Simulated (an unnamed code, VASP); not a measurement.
RuCl in VASP and in the unnamed code

```xyz
2
Lattice="1.4886 0.8594 3.8663 -1.4886 0.8594 3.8663 0.0000 -1.7188 3.8663" Properties=species:S:1:pos:R:3 pbc="T T T"
Ru    0.0000    0.0000    0.0000
Cl    0.0000    0.0000    5.7995
```

Change from the starting cell: species swapped into the CuRh type (R-3m, No. 166).

Alike in both runs: functional PBE; k mesh 6 × 6 × 6; occupations gaussian, width 0.1 eV; collinear spin.

The unnamed code relaxed the structure, and its values are those at the end. VASP's run is a single point on that final structure, the one shown.

|  | VASP | unnamed code |
| --- | --- | --- |
| version | VASP 6.6.1 | unnamed code |
| potentials or method | VASP PAW PBE potentials, release 64 (Ru_pv, Cl) | scalar-relativistic, plane waves, PAW |
| plane-wave cutoff (eV) | 520 | 420 |
| valence electrons in the cell | 21 | 23 |

```csv
,VASP,unnamed code,unnamed code less VASP
gap on the k mesh at the Fermi level (eV),none,none,-
pressure (GPa),0.2,0.1,-0.08
net moment per atom (μB),0.00,0.00,0.000
```

A gap of «none» marks a metal or a gap that the smearing closes. VASP's potentials hold 21 valence electrons a cell and the unnamed code's 23, so a difference there can come from the potentials and not from the codes. The unnamed code's warnings: seeded moment not kept.

The k mesh is coarse, so the values compare programs but aren't converged.

How long it took:

|  | VASP | unnamed code |
| --- | --- | --- |
| wall time | not given | 40 s |
| run on | 1 core | 1 thread |
| processor | Intel Xeon 6975P-C (Granite Rapids) | Intel Xeon Platinum 8259CL (Skylake/Cascade Lake) |
| launch command | `mpirun -np 1 vasp_std > vasp.out` | `dft run input.yaml --threads 1 --pin off --max-ram 2560MiB --backend cpu --events-out ev --progress --plain --runs-dir out` |

Each time is that of a single run on a shared host, so it is rough. The unnamed code's time covers its whole relaxation, of 8 steps. The unnamed code was a development build. These times show the scale of the cost.
